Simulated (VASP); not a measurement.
Crystal: Te.

```
Te
1.0
    -3.15432    3.15432    1.72074
     3.15432   -3.15432    1.72074
     3.15432    3.15432   -1.72074
Te
2
Direct
  0.00000 0.00000 0.00000
  0.75000 0.25000 0.50000
```

| Property | Result |
| --- | --- |
| Program | VASP 6.6.1 |
| Task | relaxation of cell and atoms |
| Functional | PBEsol |
| Potentials or basis | VASP PAW PBE potentials, release 64 (Te) |
| Cutoff | 500 eV |
| k mesh | 6 × 6 × 6 |
| Occupations | gaussian, width 0.1 eV |
| Spin | no spin polarisation |

At the start: pressure -4.9 GPa; volume 34.24 Å³/atom.

Question: How do energy, volume and symmetry change on relaxing?

Answer: Over 3 steps the energy falls by 60.9 meV/atom and the volume is 30.71 Å³/atom (-10.3 %); space group I4_1/amd (No. 141, to 0.1 Å) before and after.

Step by step:
```tsv
step	energy change (eV)	largest force (eV/Å)	pressure (GPa)	volume (Å³)
1	0.0000	0.0000	-4.85	68.48
2	-0.0977	0.0000	2.83	58.70
3	-0.1218	0.0000	0.04	61.42
```

Final structure:
```cif
data_structure
_symmetry_space_group_name_H-M 'P 1'
_symmetry_Int_Tables_number 1
_cell_length_a 4.5987
_cell_length_b 4.5987
_cell_length_c 4.5987
_cell_angle_alpha 97.612
_cell_angle_beta 97.612
_cell_angle_gamma 137.312
_cell_volume 61.42
loop_
_atom_site_label
_atom_site_type_symbol
_atom_site_fract_x
_atom_site_fract_y
_atom_site_fract_z
_atom_site_occupancy
Te1 Te 0.00000 0.00000 0.00000 1
Te2 Te 0.75000 0.25000 0.50000 1
```

Caveat: the PAW data sets were made with another functional, which shifts forces and pressure a little.

The PBEsol cell relaxation behind this (2 atoms in its input) took 43 s on one MPI rank of Intel Xeon Platinum 8259CL (Skylake/Cascade Lake). Command: `mpirun -np 1 vasp_std > vasp.out`. The host was shared, so the time is rough.
